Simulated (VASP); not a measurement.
Write the native input for VASP 6.6.1 that does the following.

| Item | Value |
| --- | --- |
| Task | relaxation of cell and atoms |
| Functional | PBE |
| Dispersion | D3(BJ) |
| Potentials or basis | VASP PAW PBE potentials, release 64 (P, N) |
| Cutoff | 600 eV |
| k mesh | 6 × 6 × 4 |
| Occupations | gaussian, width 0.1 eV |
| Spin | no spin polarisation |
| Dipole correction | no |
| Further INCAR settings | ALGO = Normal; EDIFF = 1e-07; IBRION = 2; EDIFFG = -0.04; NSW = 90; ISIF = 3 |

The structure of PN lies in POSCAR:

```
PN
1.0
    2.7245132600      0.0000000000      0.0000000000
    0.0000000000      2.7245132600      0.0000000000
    0.0000000000      0.0000000000      3.8974249300
P N
1 1
Direct
    0.0000000000      0.0000000000      0.0000000000
    0.5000000000      0.5000000000      0.5000000000
```

The cell was generated, and may not be a known phase.

The input as run:

INCAR

```
ALGO = Normal
EDIFF = 1E-7
EDIFFG = -0.04
ENCUT = 600
GGA = PE
GGA_COMPAT = F
IBRION = 2
ISIF = 3
ISMEAR = 0
IVDW = 12
LASPH = T
LCHARG = F
LREAL = F
LWAVE = F
NELM = 120
NELMIN = 4
NSW = 90
PREC = Accurate
SIGMA = 0.1
```

KPOINTS

```
k-points
0
Gamma
  6 6 4
```

Potentials or basis: VASP PAW PBE potentials, release 64 (P, N).

Command:

```bash
$ cat potpaw_PBE.64/P/POTCAR potpaw_PBE.64/N/POTCAR > POTCAR
$ mpirun -np 1 vasp_std > vasp.out
```

It gave:

| Item | Value |
| --- | --- |
| Relaxed volume | 9.29 Å³/atom |
| Relaxed cell | a = 2.615 Å, b = 2.615 Å, c = 2.717 Å, α = 90.00°, β = 90.00°, γ = 90.00° |
| Space group after relaxing (to 0.1 Å) | P4/mmm (No. 123) |
| Energy gained by relaxing | 896.8 meV/atom |
| Ionic steps | 12 |
| Pressure after relaxing | 0.0 GPa |
| Band gap on the k mesh | zero (bands 5 and 6 overlap by 4.69 eV) |
| Dispersion energy per atom | -0.355 eV |

Caveat: the k points lie up to 0.58 Å⁻¹ apart in the final cell, too coarse for converged energies and pressures of a metal; the volume moved by over 15 % at a fixed basis, so the end points are rough.

Wall time 43 s on 1 thread of Intel Xeon 8259CL (shared host), peak memory 0.16 GiB.
